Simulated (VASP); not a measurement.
Runs of VASP 6.6.1 on CdSe. The structure is that of space group F-43m (No. 216), or close to it. The cells are those of the table. 

```tsv
cell	gap on the mesh (eV)	pressure (GPa)
a = 4.408, b = 4.408, c = 4.342 Å, angles 60.5, 60.5, 59.0°, 2 atoms	(a)	-0.3
a = 4.277, b = 4.277, c = 4.212 Å, angles 60.5, 60.5, 59.0°, 2 atoms	0.64	4.8
a = 4.299, b = 4.299, c = 4.342 Å, angles 59.7, 59.7, 60.7°, 2 atoms	(b)	2.3
a = 4.320, b = 4.320, c = 4.299 Å, angles 60.2, 60.2, 59.7°, 2 atoms	0.58	2.3
```

Alike in all rows: task electric field gradients; level PBE; potentials or basis VASP PAW PBE potentials, release 64 (Cd, Se); no spin polarisation; k mesh 8 × 8 × 8; cutoff (eV) 400; smearing fermi-dirac 0.03 eV.

Problem. Fill in the values left out.

Solution. (a) 0.45; (b) 0.55.

Caveats: semilocal functionals underestimate gaps, and a narrow one can read as zero; the cell stands under pressure (at least some runs).

A k mesh can miss the band edges, and the runs leave out spin-orbit coupling on Cd, Se.

Run times: 4 timed runs behind this (inputs of 2 atoms) took 34 to 54 s of wall time each, on one MPI rank of Intel Xeon Platinum 8259CL (Skylake/Cascade Lake). Launch command: `mpirun -np 1 vasp_std > vasp.out`. The hosts were shared with other jobs.
